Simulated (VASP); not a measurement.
# Zn3CdTe4 in VASP: further runs

Zn3CdTe4 is run at these levels: PBE; tasks: single point, relaxation of shape and atoms at fixed volume.

Program: VASP 6.6.1. These are calculated values, not measurements. Logs are shortened: lines on timing, memory, paths and dates and some standing lists are left out, and cuts for length are marked.

**1. The cell of the first run**

Symmetry: Pmm2, No. 25, orthorhombic system. Conventional cell: a = 4.438 Å, b = 8.899 Å, c = 6.294 Å, α = 90.00°, β = 90.00°, γ = 90.00°. Zn (site symmetry m) has 4 Te at 2.69 Å within 3.5 Å. Within 3.5 Å of Zn (site symmetry mm2) lie 4 Te at 2.67 to 2.70 Å. Within 3.7 Å of Cd (site symmetry mm2) lie 4 Te at 2.83 to 2.84 Å. Within 3.5 Å of Te (site symmetry m) lie 3 Zn at 2.67 to 2.69 Å and 1 Cd at 2.84 Å. Te (site symmetry mm2) has 4 Zn at 2.69 to 2.70 Å within 3.6 Å. Te (site symmetry mm2) has 2 Zn at 2.69 Å and 2 Cd at 2.83 Å within 3.5 Å.

**2. Single point, PBE**

INCAR

```
SYSTEM = Zn3CdTe4
PREC = Accurate ; ENCUT = 520
EDIFF = 1E-7 ; ISMEAR = 0
SIGMA = 0.1 ; LREAL = .FALSE.
LASPH = .TRUE. ; NELM = 100
ALGO = Normal ; ISIF = 2
LWAVE = .FALSE. ; LCHARG = .FALSE.
GGA = PE ; NBANDS = 46
```

KPOINTS

```
Automatic mesh
0
G
  4 2 2
  0 0 0
```

POSCAR

```
Zn3CdTe4
1.0
   -4.4380679000      0.0000000000      0.0000000000
    0.0000000000      0.0000000000     -6.2937749000
    0.0000000000     -8.8985008000      0.0000000000
Zn Cd Te
3 1 4
Direct
    0.0000000000      0.9996970000      0.2418090000
    0.5000000000      0.4991110000      0.0000000000
    0.0000000000      0.9996970000      0.7581910000
    0.5000000000      0.4991970000      0.5000000000
    0.5000000000      0.2405220000      0.2380190000
    0.0000000000      0.7424330000      0.0000000000
    0.5000000000      0.2405220000      0.7619810000
    0.0000000000      0.7788210000      0.5000000000
```

Potentials or basis: VASP PAW PBE potentials, release 64 (Zn, Cd, Te).

Started as:

```bash
> cat potpaw_PBE.64/Zn/POTCAR potpaw_PBE.64/Cd/POTCAR potpaw_PBE.64/Te/POTCAR > POTCAR
> mpirun -np 1 vasp_std > vasp.out
```

OUTCAR:

```text
SYSTEM = Zn3CdTe4
   PREC = Accurate
   ENCUT = 520
   EDIFF = 1E-7
   ISMEAR = 0
   LREAL = .FALSE.
   LASPH = .TRUE.
   NELM = 100
   ISIF = 2
   GGA = PE

 ion  position               nearest neighbor table
   1  0.000  1.000  0.242-   8 2.69   5 2.69   5 2.69   6 2.69
   2  0.500  0.499  0.000-   5 2.67   7 2.67   6 2.70   6 2.70
   3  0.000  1.000  0.758-   8 2.69   7 2.69   7 2.69   6 2.69
   4  0.500  0.499  0.500-   8 2.83   8 2.83   5 2.84   7 2.84
   5  0.500  0.241  0.238-   2 2.67   1 2.69   1 2.69   4 2.84
   6  0.000  0.742  0.000-   1 2.69   3 2.69   2 2.70   2 2.70
   7  0.500  0.241  0.762-   2 2.67   3 2.69   3 2.69   4 2.84
   8  0.000  0.779  0.500-   1 2.69   3 2.69   4 2.83   4 2.83

  LATTYP: Found a simple orthorhombic cell.
 ALAT       =     4.4380679000
 B/A-ratio  =     1.4181339812
 C/A-ratio  =     2.0050393551

  Lattice vectors:

 A1 = (  -4.4380679000,   0.0000000000,   0.0000000000)
 A2 = (   0.0000000000,   0.0000000000,  -6.2937749000)
 A3 = (   0.0000000000,  -8.8985008000,   0.0000000000)

Analysis of symmetry for initial positions (statically):
=====================================================================
 Subroutine PRICEL returns:
 Original cell was already a primitive cell.

 Routine SETGRP: Setting up the symmetry group for a
 simple orthorhombic supercell.

 Subroutine GETGRP returns: Found  4 space group operations
 (whereof  4 operations were pure point group operations)
 out of a pool of  8 trial point group operations.

The static configuration has the point symmetry C_2v.

Analysis of symmetry for dynamics (positions and initial velocities):
=====================================================================
 Subroutine PRICEL returns:
 Original cell was already a primitive cell.

 Routine SETGRP: Setting up the symmetry group for a
 simple orthorhombic supercell.

 Subroutine GETGRP returns: Found  4 space group operations
 (whereof  4 operations were pure point group operations)
 out of a pool of  8 trial point group operations.

The dynamic configuration has the point symmetry C_2v.

 Subroutine INISYM returns: Found  4 space group operations
 (whereof  4 operations are pure point group operations),
 and found     1 'primitive' translations

----------------------------------------------------------------------------------------

                                     Primitive cell

  volume of cell :     248.5547

  direct lattice vectors                    reciprocal lattice vectors
    -4.438067900  0.000000000  0.000000000    -0.225323276  0.000000000  0.000000000
     0.000000000  0.000000000 -6.293774900     0.000000000  0.000000000 -0.158887157
     0.000000000 -8.898500800  0.000000000     0.000000000 -0.112378481  0.000000000

  length of vectors
     4.438067900  6.293774900  8.898500800     0.225323276  0.158887157  0.112378481

  position of ions in fractional coordinates (direct lattice)
     0.000000000  0.999697000  0.241809000
     0.500000000  0.499111000  0.000000000
     0.000000000  0.999697000  0.758191000
     0.500000000  0.499197000  0.500000000
     0.500000000  0.240522000  0.238019000
     0.000000000  0.742433000  0.000000000
     0.500000000  0.240522000  0.761981000
     0.000000000  0.778821000  0.500000000

  ion indices of the primitive-cell ions
   primitive index   ion index
                 1           1
                 2           2
                 3           3
                 4           4
                 5           5
                 6           6
                 7           7
                 8           8

----------------------------------------------------------------------------------------

 KPOINTS: Automatic mesh

Automatic generation of k-mesh.
 Grid dimensions read from file:
 generate k-points for:    4    2    2

 Generating k-lattice:

  Cartesian coordinates                     Fractional coordinates (reciprocal lattice)
    -0.056330819  0.000000000  0.000000000     0.250000000  0.000000000  0.000000000
     0.000000000  0.000000000 -0.079443578     0.000000000  0.500000000  0.000000000
     0.000000000 -0.056189240  0.000000000     0.000000000  0.000000000  0.500000000

  Length of vectors
     0.056330819  0.079443578  0.056189240

  Shift w.r.t. Gamma in fractional coordinates (k-lattice)
     0.000000000  0.000000000  0.000000000

 Subroutine IBZKPT returns following result:
 ===========================================

 Found     12 irreducible k-points:

 Following reciprocal coordinates:
            Coordinates               Weight
  0.000000  0.000000  0.000000      1.000000
  0.250000  0.000000  0.000000      2.000000
  0.500000  0.000000  0.000000      1.000000
  0.000000  0.500000  0.000000      1.000000
  0.250000  0.500000  0.000000      2.000000
  0.500000  0.500000  0.000000      1.000000
  0.000000  0.000000  0.500000      1.000000
  0.250000  0.000000  0.500000      2.000000
  0.500000  0.000000  0.500000      1.000000
  0.000000  0.500000  0.500000      1.000000
  0.250000  0.500000  0.500000      2.000000
  0.500000  0.500000  0.500000      1.000000
   k-points           NKPTS =     12   k-points in BZ     NKDIM =     12   number of bands    NBANDS=     46
   number of dos      NEDOS =    301   number of ions     NIONS =      8
   total plane-waves  NPLWV = 120960
   dimension x,y,z NGX =    36 NGY =   48 NGZ =   70
   dimension x,y,z NGXF=    72 NGYF=   96 NGZF=  140
   ions per type =               3   1   4
   NGX,Y,Z   is equivalent  to a cutoff of  13.49, 12.68, 13.08 a.u.
   NGXF,Y,Z  is equivalent  to a cutoff of  26.97, 25.36, 26.16 a.u.
 SYSTEM =  Zn3CdTe4
   PREC   = accura    normal or accurate (medium, high low for compatibility)
   ISTART =      0    job   : 0-new  1-cont  2-samecut
   ICHARG =      2    charge: 1-file 2-atom 10-const
   ISPIN  =      1    spin polarized calculation?
   LNONCOLLINEAR =      F non collinear calculations
   LSORBIT =      F    spin-orbit coupling
   LASPH  =      T    aspherical Exc in radial PAW
   ENCUT  =  520.0 eV  38.22 Ry    6.18 a.u.   8.25 11.70 16.55*2*pi/ulx,y,z
   NELM   =    100;   NELMIN=  2; NELMDL= -5     # of ELM steps
   EDIFF  = 0.1E-06   stopping-criterion for ELM
   LREAL  =      F    real-space projection
   EDIFFG = 0.1E-05   stopping-criterion for IOM
   NSW    =      0    number of steps for IOM
   IBRION =     -1    ionic relax: 0-MD 1-quasi-New 2-CG
   NFREE  =      0    steps in history (QN), initial steepest desc. (CG)
   ISIF   =      2    stress and relaxation
   ISYM   =      2    0-nonsym 1-usesym 2-fastsym
   POTIM  = 0.5000    time-step for ionic-motion
   TEBEG  =    0.0;   TEEND  =   0.0 temperature during run
   PSTRESS=    0.0 pullay stress
   NELECT =      72.0000    total number of electrons
   NUPDOWN=      -1.0000    fix difference up-down
   EMIN   =  10.00;   EMAX   =-10.00  energy-range for DOS
   EFERMI =   0.00;   METHOD = LEGACY
   ISMEAR =     0;   SIGMA  =   0.10  broadening in eV -4-tet -1-fermi 0-gaus
   EFERMI_NEDOS =   21; number of points for ismear=-14 and -15
   IALGO  =     38    algorithm
   IMIX   =      4    mixing-type and parameters
     AMIX     =   0.40;   BMIX     =  1.00
     AMIX_MAG =   1.60;   BMIX_MAG =  1.00
  volume/ion in A,a.u.               =      31.07       209.67
  Fermi-wavevector in a.u.,A,eV,Ry     =   1.083208  2.046965 15.964240  1.173339
  Thomas-Fermi vector in A             =   2.219268
   LORBIT       =      0    0 simple, 1 ext, 2 COOP (PROOUT), +10 PAW based schemes
   GGA     = PE    functional components
   LHFCALC =     F    Hartree Fock is set to
   AEXX    =    0.0000 exact exchange contribution
   IVDW    =     0    specifies the selected vdW correction
   LEPSILON=     F    determine dielectric tensor
   LRPA    =     F    only Hartree local field effects (RPA)
 non-spin polarized calculation
 Gauss-broadening in eV      SIGMA  =   0.10
  energy-cutoff  :      520.00
  volume of cell :      248.55
 maximum number of plane-waves:      6756
 NGX is ok and might be reduce to    36

 number of electron      72.0000007 magnetization

 Free energy of the ion-electron system (eV)
  ---------------------------------------------------
  ext. energy  EPLUGINS =         0.00000000
  ---------------------------------------------------
  free energy    TOTEN  =       -20.19501376 eV

  energy without entropy =      -20.19501376  energy(sigma->0) =      -20.19501376

 E-fermi :   3.0363     XC(G=0):  -8.6610

 val. band max:        2.6078275029   @ k =   0.0000   0.0000   0.0000
 cond. band min:       3.4724785396   @ k =   0.0000   0.0000   0.0000
 fundamental gap:      0.8646510367
 Fermi energy:         3.0363374098

 k-point     1 :       0.0000    0.0000    0.0000
  band No.  band energies     occupation
      1      -8.7922      2.00000
      2      -8.1379      2.00000
      3      -8.0795      2.00000
      4      -7.8607      2.00000
      5      -5.5780      2.00000
      6      -5.4841      2.00000
[... 38 lines left out ...]
     45       7.7858      0.00000
     46       8.0960      0.00000

 k-point     2 :       0.2500    0.0000    0.0000
  band No.  band energies     occupation
      1      -8.5674      2.00000
      2      -8.0092      2.00000
      3      -7.9840      2.00000
      4      -7.8762      2.00000
      5      -5.5464      2.00000
      6      -5.4627      2.00000
[... 38 lines left out ...]
     45       7.4061      0.00000
     46       8.0321      0.00000

 k-point     3 :       0.5000    0.0000    0.0000
  band No.  band energies     occupation
      1      -8.1307      2.00000
      2      -8.1088      2.00000
      3      -7.8693      2.00000
      4      -7.8663      2.00000
      5      -5.4953      2.00000
      6      -5.4735      2.00000
[... 430 lines left out ...]
     45       8.2644      0.00000
     46       8.3063      0.00000

 k-point    12 :       0.5000    0.5000    0.5000
  band No.  band energies     occupation
      1      -8.0369      2.00000
      2      -8.0164      2.00000
      3      -7.9802      2.00000
      4      -7.9258      2.00000
      5      -5.4803      2.00000
      6      -5.4684      2.00000
[... 38 lines left out ...]
     45       8.3314      0.00000
     46       8.7421      0.00000

------------------------ aborting loop because EDIFF is reached ----------------------------------------

  FORCE on cell =-STRESS in cart. coord.  units (eV):
  Direction    XX          YY          ZZ          XY          YZ          ZX
  --------------------------------------------------------------------------------------
  -------------------------------------------------------------------------------------
  Total        0.3949268      0.4275730     -0.0979000      0.0000000      0.0000000      0.0000000
  in kB        2.5456880      2.7561246     -0.6310612      0.0000000      0.0000000      0.0000000
  external PRESSURE =       1.5569171 kB  Pullay stress =       0.0000000 kB

 VOLUME and BASIS-vectors are now :
 -----------------------------------------------------------------------------
  energy-cutoff  :      520.00
  volume of cell :      248.55
      direct lattice vectors                 reciprocal lattice vectors
    -4.438067900  0.000000000  0.000000000    -0.225323276  0.000000000  0.000000000
     0.000000000  0.000000000 -6.293774900     0.000000000  0.000000000 -0.158887157
     0.000000000 -8.898500800  0.000000000     0.000000000 -0.112378481  0.000000000

 POSITION                                       TOTAL-FORCE (eV/Angst)
 -----------------------------------------------------------------------------------
      0.00000     -2.15174     -6.29187         0.000000     -0.002291     -0.000708
     -2.21903      0.00000     -3.14129         0.000000      0.000000      0.000180
      0.00000     -6.74676     -6.29187        -0.000000      0.002291     -0.000708
     -2.21903     -4.44925     -3.14183         0.000000      0.000000     -0.001566
     -2.21903     -2.11801     -1.51379         0.000000     -0.007527      0.010621
      0.00000      0.00000     -4.67271         0.000000      0.000000      0.003412
     -2.21903     -6.78049     -1.51379         0.000000      0.007527      0.010621
      0.00000     -4.44925     -4.90172         0.000000      0.000000     -0.021850
 -----------------------------------------------------------------------------------
    total drift:                               -0.000000      0.000012     -0.000402

  FREE ENERGIE OF THE ION-ELECTRON SYSTEM (eV)
  ---------------------------------------------------
  free  energy   TOTEN  =       -20.1950137631 eV

  energy  without entropy=      -20.1950137630  energy(sigma->0) =      -20.19501376
```

Wall time 95 s (1 thread of AMD EPYC 9R45 (Zen 5), shared host); peak memory 0.38 GiB.

Results:

| Item | Value |
| --- | --- |
| Free energy | -20.1950 eV |
| Pressure | 0.2 GPa |
| Largest force | 0.022 eV/Å |
| Band gap on the k mesh | 0.86 eV |

Forces on the atoms (eV/Å):
```
Zn   0.000 -0.002 -0.001
Zn   0.000  0.000  0.000
Zn   0.000  0.002 -0.001
Cd   0.000  0.000 -0.002
Te   0.000 -0.008  0.011
Te   0.000  0.000  0.003
Te   0.000  0.008  0.011
Te   0.000  0.000 -0.022
```

Stress tensor (GPa, compression positive):
```
 0.25  0.00  0.00
 0.00  0.28  0.00
 0.00  0.00 -0.06
```

Levels at points of the mesh, in eV from the valence-band top:
```
           k point  band 32  band 33  band 34  band 35  band 36  band 37  band 38  band 39  band 40  band 41
(0.00, 0.00, 0.00)    -0.96    -0.76    -0.06    -0.02     0.00     0.86     2.32     2.44     2.92     3.33
(0.50, 0.00, 0.00)    -1.98    -1.91    -1.89    -0.98    -0.76     2.24     2.49     2.50     2.53     2.88
(0.00, 0.50, 0.00)    -1.06    -0.92    -0.85    -0.81    -0.60     1.66     1.70     2.58     2.83     3.47
(0.50, 0.50, 0.00)    -2.32    -0.94    -0.84    -0.81    -0.72     1.62     1.74     4.14     4.29     4.69
(0.00, 0.00, 0.50)    -1.52    -0.95    -0.80    -0.30    -0.10     2.28     2.38     2.51     3.04     4.19
(0.50, 0.00, 0.50)    -1.92    -1.84    -1.81    -1.77    -1.53     2.88     3.07     3.16     3.36     3.52
(0.00, 0.50, 0.50)    -1.12    -1.10    -1.10    -1.02    -0.65     2.37     2.47     2.54     2.75     4.44
(0.50, 0.50, 0.50)    -2.11    -1.38    -1.35    -1.35    -1.31     3.14     3.15     3.18     3.20     4.50
```

Caveat: the k points lie up to 0.50 Å⁻¹ apart; spin-orbit coupling is left out, which moves the levels of the heavy elements.

**3. Single point, PBE**

INCAR

```
SYSTEM = Zn3CdTe4
  PREC = Accurate
  ENCUT = 520
  EDIFF = 1E-7
  ISMEAR = 0
  SIGMA = 0.1
  LREAL = .False.
  LASPH = .True.
  NELM = 80
  ALGO = Normal
  ISIF = 2
  LWAVE = .False.
  LCHARG = .True.
  GGA = PE
  LELF = .True.
  LVHAR = .True.
  NBANDS = 46
```

KPOINTS

```
regular mesh
0
Gamma
  4 2 2
  0 0 0
```

POSCAR

```
Zn3CdTe4
1.0
   -4.4601371647      0.0001887813      0.0009665902
    0.0011274063     -0.0008823653     -6.2423435304
    0.0003583617     -8.9398953754     -0.0003574650
Zn Cd Te
3 1 4
Direct
   -0.0002892443      0.9997121391      0.2418281091
    0.5001605826      0.4984491093     -0.0000837275
   -0.0002024183      0.9996764108      0.7583168659
    0.5001941151      0.4998223169      0.4999112872
    0.4998448031      0.2403686827      0.2383435568
    0.0001164665      0.7420769548      0.0000660051
    0.4999382898      0.2403622491      0.7615608932
    0.0002374054      0.7795321373      0.5000570102
```

Potentials or basis: VASP PAW PBE potentials, release 64 (Zn, Cd, Te).

Started as:

```bash
> cat potpaw_PBE.64/Zn/POTCAR potpaw_PBE.64/Cd/POTCAR potpaw_PBE.64/Te/POTCAR > POTCAR
> mpirun -np 1 vasp_std > vasp.out
```

OUTCAR:

```text
SYSTEM = Zn3CdTe4
   PREC = Accurate
   ENCUT = 520
   EDIFF = 1E-7
   ISMEAR = 0
   LREAL = .False.
   LASPH = .True.
   NELM = 80
   ISIF = 2
   GGA = PE

 ion  position               nearest neighbor table
   1  1.000  1.000  0.242-   8 2.69   5 2.69   5 2.69   6 2.69
   2  0.500  0.498  1.000-   7 2.67   5 2.67   6 2.70   6 2.70
   3  1.000  1.000  0.758-   8 2.69   7 2.69   7 2.69   6 2.69
   4  0.500  0.500  0.500-   8 2.83   8 2.83   5 2.84   7 2.84
   5  0.500  0.240  0.238-   2 2.67   1 2.69   1 2.69   4 2.84
   6  0.000  0.742  0.000-   3 2.69   1 2.69   2 2.70   2 2.70
   7  0.500  0.240  0.762-   2 2.67   3 2.69   3 2.69   4 2.84
   8  0.000  0.780  0.500-   1 2.69   3 2.69   4 2.83   4 2.83

  LATTYP: Found a triclinic cell.
[... 789 lines left out ...]
  in kB        0.7212175      1.1318613      0.8942694      0.0118722     -0.0502489      0.1158050
  external PRESSURE =       0.9157827 kB  Pullay stress =       0.0000000 kB

 VOLUME and BASIS-vectors are now :
 -----------------------------------------------------------------------------
  energy-cutoff  :      520.00
  volume of cell :      248.90
      direct lattice vectors                 reciprocal lattice vectors
    -4.460137165  0.000188781  0.000966590    -0.224208360 -0.000008986 -0.000040492
     0.001127406 -0.000882365 -6.242343530    -0.000034717  0.000006404 -0.160196253
     0.000358362 -8.939895375 -0.000357465    -0.000004731 -0.111858133  0.000015810

 POSITION                                       TOTAL-FORCE (eV/Angst)
 -----------------------------------------------------------------------------------
     -4.45763     -2.16261     -6.23967        -0.000667      0.002509     -0.000352
     -2.22986     -8.93949     -3.11136         0.001689     -0.000165     -0.002177
     -4.45784     -6.77997     -6.23963        -0.000686     -0.000980     -0.001061
     -2.23019     -4.46950     -3.11976         0.000927     -0.000302     -0.002757
     -2.22902     -2.13088     -1.50007        -0.000944      0.006016      0.006318
      0.00032     -0.00124     -4.63230        -0.000571      0.000219      0.001697
     -2.22925     -6.80839     -1.50021        -0.000204     -0.007190      0.006029
     -0.00000     -4.47115     -4.86629         0.000455     -0.000108     -0.007697
 -----------------------------------------------------------------------------------
    total drift:                               -0.000520      0.000036     -0.000244

  FREE ENERGIE OF THE ION-ELECTRON SYSTEM (eV)
  ---------------------------------------------------
  free  energy   TOTEN  =       -20.1975586849 eV

  energy  without entropy=      -20.1975586849  energy(sigma->0) =      -20.19755868
```

stdout:

```text
POSCAR found type information on POSCAR ZnCdTe
 POSCAR found :  3 types and       8 ions
 scaLAPACK will be used
 LDA part: xc-table for (Slater+PW92), standard interpolation
 POSCAR, INCAR and KPOINTS ok, starting setup
 FFT: planning ... GRIDC
 FFT: planning ... GRID_SOFT
 FFT: planning ... GRID
 WAVECAR not read
 entering main loop
```

It took 97 s on 1 thread of AMD EPYC 9R45 (Zen 5), shared host; peak memory 0.38 GiB.

Results:

| Item | Value |
| --- | --- |
| Free energy | -20.1976 eV |
| Pressure | 0.1 GPa |
| Largest force | 0.009 eV/Å |
| Band gap on the k mesh | 0.87 eV |

Forces on the atoms (eV/Å):
```
Zn  -0.001  0.003  0.000
Zn   0.002  0.000 -0.002
Zn  -0.001 -0.001 -0.001
Cd   0.001  0.000 -0.003
Te  -0.001  0.006  0.006
Te  -0.001  0.000  0.002
Te   0.000 -0.007  0.006
Te   0.000  0.000 -0.008
```

Caveat: the k points lie up to 0.50 Å⁻¹ apart; spin-orbit coupling is left out, which moves the levels of the heavy elements.

(Continued in part 2 of 2.)
